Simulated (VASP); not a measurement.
# CuSi32Ni32 (a cell with a defect) in VASP: notebook

CuSi32Ni32 (a cell with a defect) is run at these levels: PBE; tasks: single point.

Program: VASP 6.6.1. These are calculated values, not measurements. Logs are shortened: lines on timing, memory, paths and dates and some standing lists are left out, and cuts for length are marked.

## Step 1: The cell of the first run

The cell holds a defect, 65 atoms: a = 10.277 Å, b = 8.518 Å, c = 11.197 Å, α = 90.00°, β = 90.00°, γ = 52.90°.

## Step 2: Single point, PBE

File INCAR:

```
SYSTEM = CuSi32Ni32
PREC     = Accurate       ! precision mode
ENCUT    = 520            ! plane-wave cutoff, eV
EDIFF    = 1E-6           ! SCF threshold, eV
ISMEAR   = 1              ! smearing method
SIGMA    = 0.1            ! smearing width, eV
LREAL    = Auto         
LASPH    = .TRUE.         ! aspherical terms in the spheres
NELM     = 80             ! most SCF steps
ALGO     = Normal         ! electronic algorithm
ISIF     = 2              ! what is computed and relaxed
LWAVE    = .FALSE.        ! write WAVECAR
LCHARG   = .FALSE.        ! write CHGCAR
GGA      = PE             ! functional
NBANDS   = 268            ! bands
LUSENCCL = .FALSE.
```

File KPOINTS:

```
Automatic mesh
0
G
  2 2 2
  0 0 0
```

File POSCAR:

```
CuSi32Ni32
1.0
   10.2768180000      0.0000000000      0.0000000000
    5.1384090000      6.7941234500      0.0000000000
    0.0000000000      0.0000000000     11.1970076300
Si Ni Cu
32 32 1
Direct
    0.2023027283      0.4027936819      0.3067893774
    0.4798954793      0.8476072068      0.3067900026
    0.0263290232      0.1252012870      0.2080021803
    0.2767688364      0.6240314930      0.2088407972
    0.2254458507      0.8718508051      0.4608861734
    0.4738824109      0.3698513897      0.4596085999
    0.0312165626      0.6211885950      0.0394381262
    0.2684763805      0.1251996680      0.0220152569
    0.2239749615      0.3753019825      0.7922161253
    0.4740760106      0.8750994950      0.7922163933
    0.0237769949      0.1252008454      0.7051316978
    0.2771736649      0.6249751026      0.7066363855
    0.2222690773      0.8730798084      0.9546434506
    0.4755807759      0.3760981117      0.9552005637
    0.0242039760      0.6276715505      0.5459970380
    0.2775470821      0.1252008454      0.5461891429
    0.7255799549      0.3748237751      0.2936436331
    0.9752020296      0.8755807933      0.2936430972
    0.5556029179      0.1252015814      0.1945010731
    0.7755996569      0.6263716035      0.2088417796
    0.7185326915      0.8805514124      0.4596087785
    0.9720948843      0.3785533217      0.4608863520
    0.5272042194      0.6292140600      0.0394379476
    0.7786125821      0.1252020229      0.0429538870
    0.7232854672      0.3752857920      0.7930921630
    0.9733691484      0.8751180404      0.7930918057
    0.5269872249      0.1252020229      0.7060945443
    0.7769478055      0.6254274052      0.7066370107
    0.7264783124      0.8743049848      0.9551999385
    0.9701482893      0.3773225522      0.9546435399
    0.5266744672      0.6227309573      0.5459962342
    0.7774451001      0.1252020229      0.5459596172
    0.1820382053      0.1252030532      0.3545099844
    0.4432263742      0.6162232745      0.3473645039
    0.0527471829      0.3814729036      0.1546252407
    0.3090201786      0.8689276907      0.1546255979
    0.1891873497      0.6332510782      0.4113549041
    0.4404162461      0.1252006983      0.4078871026
    0.0584369203      0.8753922480      0.0945244511
    0.3094653140      0.3833002181      0.0893002875
    0.1889087245      0.1252012870      0.8372540512
    0.4428549923      0.6249085745      0.8424789293
    0.0577634803      0.3757023285      0.6573642033
    0.3082654331      0.8746995906      0.6573642033
    0.1933025465      0.6248517607      0.9042407878
    0.4446737160      0.1252008454      0.9027143085
    0.0577189951      0.8745744825      0.5953479912
    0.3063361222      0.3763901287      0.5942743115
    0.6956027749      0.1252004039      0.3468170362
    0.9342498495      0.6341804107      0.3473645932
    0.5584904799      0.3843615765      0.1548777189
    0.8176501426      0.8660416672      0.1548772723
    0.6972381708      0.6171515768      0.4113552614
    0.9407514592      0.1252024645      0.4076424837
    0.5675660796      0.8671019953      0.0892997516
    0.8086281540      0.3750111429      0.0945245404
    0.6928356422      0.1252020229      0.8442144823
    0.9425639197      0.6254936389      0.8424788400
    0.5580034960      0.3736389276      0.6575345167
    0.8064399497      0.8767644633      0.6575345167
    0.6929537344      0.6255507471      0.9042410557
    0.9413868486      0.1252017286      0.9049908989
    0.5575253127      0.8740125262      0.5942745794
    0.8070924657      0.3758283197      0.5953483484
    0.3407317724      0.1251993736      0.2059877135
```

Potentials or basis: VASP PAW PBE potentials, release 64 (Si, Ni, Cu).

Started as:

```console
cat potpaw_PBE.64/Si/POTCAR potpaw_PBE.64/Ni/POTCAR potpaw_PBE.64/Cu/POTCAR > POTCAR
mpirun -np 1 vasp_std > vasp.out
```

OUTCAR:

```text
SYSTEM = CuSi32Ni32
   PREC = Accurate
   ENCUT = 520
   EDIFF = 1E-6
   ISMEAR = 1
   LREAL = Auto
   LASPH = .TRUE.
   NELM = 80
   ISIF = 2
   GGA = PE

 ion  position               nearest neighbor table
   1  0.202  0.403  0.307-  65 2.20  37 2.22  50 2.26  35 2.37  38 2.42  33 2.55  40 2.64   4 2.66
                            22 3.03   6 3.14
   2  0.480  0.848  0.307-  65 2.20  53 2.22  34 2.26  36 2.37  38 2.42  33 2.55  55 2.64  20 2.66
                             5 3.03  21 3.14
   3  0.026  0.125  0.208-  33 2.29  39 2.32  56 2.32  54 2.40  35 2.43  36 2.43  18 2.66  17 2.66
                            24 3.15
   4  0.277  0.624  0.209-  34 2.28  40 2.30  39 2.34  36 2.38  51 2.41  37 2.42   1 2.66  18 2.66
[... 109 lines left out ...]
  59  0.558  0.374  0.658-  25 2.28  31 2.31  32 2.32  27 2.39   6 2.39  12 2.40  64 2.66  48 2.67
                            42 2.69  57 2.69
  60  0.806  0.877  0.658-  26 2.28  15 2.31  32 2.32  27 2.39  21 2.39  28 2.40  47 2.66  63 2.67
                            58 2.69  57 2.69
  61  0.693  0.626  0.904-  23 2.26  10 2.32  25 2.32  30 2.37  28 2.37  29 2.41  55 2.64  58 2.66
                            42 2.66  56 2.73
  62  0.941  0.125  0.905-  24 2.28  25 2.32  26 2.32  11 2.39  30 2.40  13 2.40  57 2.64  41 2.65
                            39 2.72  56 2.72
  63  0.558  0.874  0.594-  21 2.26  28 2.32  27 2.33  10 2.37  16 2.39  31 2.41  44 2.65  60 2.67
                            53 2.69  38 2.70
  64  0.807  0.376  0.595-  22 2.28  11 2.30  28 2.32  25 2.38  31 2.39  32 2.40  53 2.64  59 2.66
                            43 2.67  54 2.71
  65  0.341  0.125  0.206-   8 2.19   2 2.20   1 2.20  19 2.21  33 2.33  55 2.41  40 2.41  36 2.46
                            35 2.46  38 2.48

  LATTYP: Found a base centered orthorhombic cell.
 ALAT       =    10.2768180000
 B/A-ratio  =     1.3222231726
 C/A-ratio  =     1.0895403256

  Lattice vectors:

 A1 = (   5.1384090000,  -6.7941234500,   0.0000000000)
 A2 = (   5.1384090000,   6.7941234500,   0.0000000000)
 A3 = (   0.0000000000,   0.0000000000,  11.1970076300)

Analysis of symmetry for initial positions (statically):
=====================================================================
 Subroutine PRICEL returns:
 Original cell was already a primitive cell.

 Routine SETGRP: Setting up the symmetry group for a
 base centered orthorhombic supercell.

 Subroutine GETGRP returns: Found  2 space group operations
 (whereof  1 operations were pure point group operations)
 out of a pool of  8 trial point group operations.

The static configuration has the point symmetry C_1 .
 The point group associated with its full space group is C_1h.

Analysis of symmetry for dynamics (positions and initial velocities):
[... 228 lines left out ...]
   TEBEG  =    0.0;   TEEND  =   0.0 temperature during run
   PSTRESS=    0.0 pullay stress
   NELECT =     459.0000    total number of electrons
   NUPDOWN=      -1.0000    fix difference up-down
   EMIN   =  10.00;   EMAX   =-10.00  energy-range for DOS
   EFERMI =   0.00;   METHOD = LEGACY
   ISMEAR =     1;   SIGMA  =   0.10  broadening in eV -4-tet -1-fermi 0-gaus
   EFERMI_NEDOS =   21; number of points for ismear=-14 and -15
   IALGO  =     38    algorithm
   IMIX   =      4    mixing-type and parameters
     AMIX     =   0.40;   BMIX     =  1.00
     AMIX_MAG =   1.60;   BMIX_MAG =  1.00
  volume/ion in A,a.u.               =      12.03        81.17
  Fermi-wavevector in a.u.,A,eV,Ry     =   1.370822  2.590478 25.567425  1.879153
  Thomas-Fermi vector in A             =   2.496574
   LORBIT       =      0    0 simple, 1 ext, 2 COOP (PROOUT), +10 PAW based schemes
   GGA     = PE    functional components
   LHFCALC =     F    Hartree Fock is set to
   AEXX    =    0.0000 exact exchange contribution
   IVDW    =     0    specifies the selected vdW correction
   LEPSILON=     F    determine dielectric tensor
   LRPA    =     F    only Hartree local field effects (RPA)
 non-spin polarized calculation
 Methfessel and Paxton  Order N= 1 SIGMA  =   0.10
  energy-cutoff  :      520.00
  volume of cell :      781.80
 maximum number of plane-waves:     21088
 NGX is ok and might be reduce to    80
   NGX = 39   NGY = 31   NGZ = 41

 number of electron     458.9999992 magnetization

 Free energy of the ion-electron system (eV)
  ---------------------------------------------------
  ext. energy  EPLUGINS =         0.00000000
  ---------------------------------------------------
  free energy    TOTEN  =      -383.12227799 eV

  energy without entropy =     -383.09447814  energy(sigma->0) =     -383.11301137

 E-fermi :  10.3516     XC(G=0): -12.2510

 val. band max:       10.3280862738   @ k =   0.5000   0.0000   0.5000
 cond. band min:      10.3626139556   @ k =   0.5000   0.0000   0.5000
 fundamental gap:      0.0345276818
 Fermi energy:        10.3516238644

 k-point     1 :       0.0000    0.0000    0.0000
  band No.  band energies     occupation
      1      -2.5282      2.00000
      2      -1.4394      2.00000
      3      -1.3985      2.00000
      4      -0.5939      2.00000
      5      -0.5149      2.00000
      6      -0.4347      2.00000
[... 1453 lines left out ...]
    240      11.6651     -0.00000
    241      11.7181     -0.00000
 [bands above 241 left out]

------------------------ aborting loop because EDIFF is reached ----------------------------------------

  FORCE on cell =-STRESS in cart. coord.  units (eV):
  Direction    XX          YY          ZZ          XY          YZ          ZX
  --------------------------------------------------------------------------------------
  -------------------------------------------------------------------------------------
  Total       20.8475364     14.2689783     14.6898398      0.0000000      0.0000000     -1.5861422
  in kB       42.7239353     29.2421559     30.1046491      0.0000000      0.0000000     -3.2505633
  external PRESSURE =      34.0235801 kB  Pullay stress =       0.0000000 kB

 VOLUME and BASIS-vectors are now :
 -----------------------------------------------------------------------------
  energy-cutoff  :      520.00
  volume of cell :      781.80
      direct lattice vectors                 reciprocal lattice vectors
    10.276818000  0.000000000  0.000000000     0.097306384 -0.073593011  0.000000000
     5.138409000  6.794123450  0.000000000     0.000000000  0.147186021  0.000000000
     0.000000000  0.000000000 11.197007630     0.000000000  0.000000000  0.089309576

 POSITION                                       TOTAL-FORCE (eV/Angst)
 -----------------------------------------------------------------------------------
      4.14875      2.73663      3.43512        -0.003238     -0.000397      0.004385
      9.28715      5.75875      3.43513        -0.003238      0.000397      0.004385
      0.91391      0.85063      2.32900         0.002658      0.000000      0.000406
      6.05083      4.23975      2.33839         0.002623      0.001603      0.001839
      6.79679      5.92346      5.16055        -0.001872     -0.002817     -0.001589
      6.77045      2.51282      5.14624         0.000886      0.000648      0.000154
[... 57 lines left out ...]
     10.22550      2.55342      6.66612        -0.012632      0.001838     -0.004939
      4.14496      0.85062      2.30645        -0.017282      0.000000     -0.004142
 -----------------------------------------------------------------------------------
    total drift:                                0.004646     -0.016630      0.000888

  FREE ENERGIE OF THE ION-ELECTRON SYSTEM (eV)
  ---------------------------------------------------
  free  energy   TOTEN  =      -383.1222779878 eV

  energy  without entropy=     -383.0944781360  energy(sigma->0) =     -383.11301137
```

Wall time 8.3 min (1 × NVIDIA H100 80GB with 1 thread of Intel Xeon Platinum 8481C at 2.70GHz (Sapphire Rapids), shared host); peak memory 2.1 GiB.

What came out:

* Free energy: -383.1223 eV
* Pressure: 3.4 GPa
* Largest force: 0.020 eV/Å
* Band gap on the k mesh: zero (an odd number of electrons rules out a gap without spin polarisation)

Forces on the atoms (eV/Å):
```
Si  -0.003  0.000  0.004
Si  -0.003  0.000  0.004
Si   0.003  0.000  0.000
Si   0.003  0.002  0.002
Si  -0.002 -0.003 -0.002
Si   0.001  0.001  0.000
Si   0.000  0.005  0.001
Si  -0.009  0.000 -0.007
Si  -0.002  0.001  0.004
Si  -0.002 -0.001  0.004
Si   0.003  0.000  0.000
Si   0.001  0.001 -0.005
Si   0.002  0.000 -0.003
Si   0.004 -0.002 -0.002
Si  -0.001 -0.001  0.003
Si  -0.002  0.000  0.004
Si   0.001 -0.001  0.000
Si   0.001  0.001  0.000
Si   0.010  0.000 -0.006
Si   0.003 -0.002  0.002
Si   0.001 -0.001  0.000
Si  -0.002  0.003 -0.002
Si   0.000 -0.005  0.001
Si  -0.003  0.000  0.003
Si  -0.001 -0.001  0.002
Si  -0.001  0.001  0.002
Si   0.003  0.000 -0.006
Si   0.001 -0.001 -0.005
Si   0.004  0.002 -0.002
Si   0.002  0.000 -0.003
Si  -0.001  0.001  0.003
Si  -0.001  0.000  0.004
Ni   0.018  0.000 -0.006
Ni   0.003 -0.009  0.002
Ni  -0.006 -0.002  0.004
Ni  -0.006  0.002  0.004
Ni   0.018  0.005  0.007
Ni   0.010  0.000 -0.014
Ni  -0.013 -0.002 -0.004
Ni  -0.016 -0.007  0.007
Ni   0.007  0.000 -0.015
Ni   0.013  0.001 -0.001
Ni  -0.013 -0.003  0.006
Ni  -0.013  0.003  0.006
Ni   0.011 -0.002  0.000
Ni   0.014  0.000  0.001
Ni  -0.013 -0.002 -0.005
Ni  -0.012  0.001 -0.004
Ni   0.014  0.000  0.005
Ni   0.003  0.009  0.002
Ni  -0.008  0.012  0.000
Ni  -0.008 -0.012  0.000
Ni   0.018 -0.005  0.007
Ni   0.016  0.000  0.005
Ni  -0.016  0.007  0.007
Ni  -0.013  0.002 -0.004
Ni   0.012  0.000 -0.004
Ni   0.013 -0.001 -0.001
Ni  -0.013 -0.001  0.002
Ni  -0.013  0.001  0.002
Ni   0.011  0.002  0.000
Ni   0.014  0.000  0.001
Ni  -0.012 -0.001 -0.004
Ni  -0.013  0.002 -0.005
Cu  -0.017  0.000 -0.004
```

Levels at points of the mesh, in eV from the Fermi level:
```tsv
k point	band 227	band 228	band 229	band 230	band 231	band 232
(0.00, 0.00, 0.00)	-0.31	-0.31	-0.28	-0.12	-0.05	0.26
(0.50, 0.00, 0.00)	-0.06	-0.05	0.01	0.02	0.04	0.50
(0.00, 0.50, 0.00)	0.36	0.43	0.45	0.51	0.51	0.54
(0.00, 0.00, 0.50)	-0.41	-0.38	-0.32	-0.18	-0.13	-0.12
(0.50, 0.00, 0.50)	-0.34	-0.33	-0.26	-0.02	0.01	0.05
(0.00, 0.50, 0.50)	-0.14	-0.09	-0.08	1.04	1.04	1.09
```

Caveat: the k points lie up to 0.38 Å⁻¹ apart, too coarse for converged energies and pressures of a metal; an odd number of electrons without spin polarisation forces a metal; a magnetic or distorted state may lie lower.

(Continued in part 2 of 2.)

The gap in the log of VASP goes by the Fermi energy; the results here count the filled bands.